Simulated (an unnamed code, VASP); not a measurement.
AgBr: VASP beside the unnamed code

```
CELL_PARAMETERS angstrom
0.00000 2.88605 2.91491
2.88605 0.00000 2.91491
2.88605 2.88605 0.00000
ATOMIC_POSITIONS crystal
Ag 0.50000 0.50000 0.50000
Br 0.00000 0.00000 0.00000
```

Change from the starting cell: zz strain of +1 %, crystal datasets.

Alike in both runs: task electric field gradients; functional LDA; k mesh 7 × 7 × 7; occupations fermi-dirac, width 0.03 eV; no spin polarisation.

|  | VASP | unnamed code |
| --- | --- | --- |
| version | VASP 6.6.1 | unnamed code |
| potentials or method | VASP PAW LDA potentials, release 64 (Ag, Br), cutoff 400 eV | all-electron PAW with datasets made for the crystal, scalar-relativistic |

The unnamed code gave:

| Quantity | Value |
| --- | --- |
| pressure (GPa) | -5.2 |
| traceless stress, the component that is largest in VASP (GPa) | -0.07 |
| size of Vzz on the site where it differs most (V/Å²) | 4.1 |

Question: What did VASP give for the same quantities?

Answer: Pressure (GPa): -5.3; traceless stress, the component that is largest in VASP (GPa): -0.08; size of Vzz on the site where it differs most (V/Å²): 5.5.

LDA's correlation is that of Perdew and Zunger in VASP and of Perdew and Wang (1992) in the unnamed code. The unnamed code ran all-electron here, and VASP with PAW potentials.

Cost of the runs:

- unnamed code: 4.2 s of wall time on 1 thread of an Arm Neoverse V2, started by `dft run input.yaml --threads 1 --pin off --max-ram 3072MiB --backend cpu --events-out ev --progress --plain --runs-dir out`.

Each run was timed once on a host shared with other jobs, which can slow it. A run may also have computed things that aren't shown. The unnamed code was a development build.
